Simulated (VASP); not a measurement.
TeWO, 3 atoms in the cell. The cell holds a slab with vacuum, 3 atoms: a = 3.148 Å, b = 3.148 Å, c = 30.645 Å, α = 90.00°, β = 90.00°, γ = 120.00°. 

* Program: VASP 6.6.1
* Task: single point
* Functional: PBEsol
* Potentials or basis: VASP PAW PBE potentials, release 64 (W_sv, O, Te)
* Cutoff: 520 eV
* k mesh: 12 × 12 × 1
* Occupations: fermi-dirac, width 0.02 eV
* Spin: no spin polarisation
* Dipole correction: yes
* Further INCAR settings: ALGO = Normal; EDIFF = 1e-07; NBANDS = 20

Potentials or basis: VASP PAW PBE potentials, release 64 (W_sv, O, Te).

Command:

```bash
$ cat potpaw_PBE.64/W_sv/POTCAR potpaw_PBE.64/O/POTCAR potpaw_PBE.64/Te/POTCAR > POTCAR
$ mpirun -np 1 vasp_std > vasp.out
```

Hardware: 1 thread of Intel(R) Xeon(R) 6975P-C (Granite Rapids) (shared host).

**Question.** How long does it take, and how much memory?

**Answer.** It took 110 s on 1 thread of Intel(R) Xeon(R) 6975P-C (Granite Rapids), on a shared host, peak memory 0.43 GiB. Counts: scf iterations 29, k points 19.
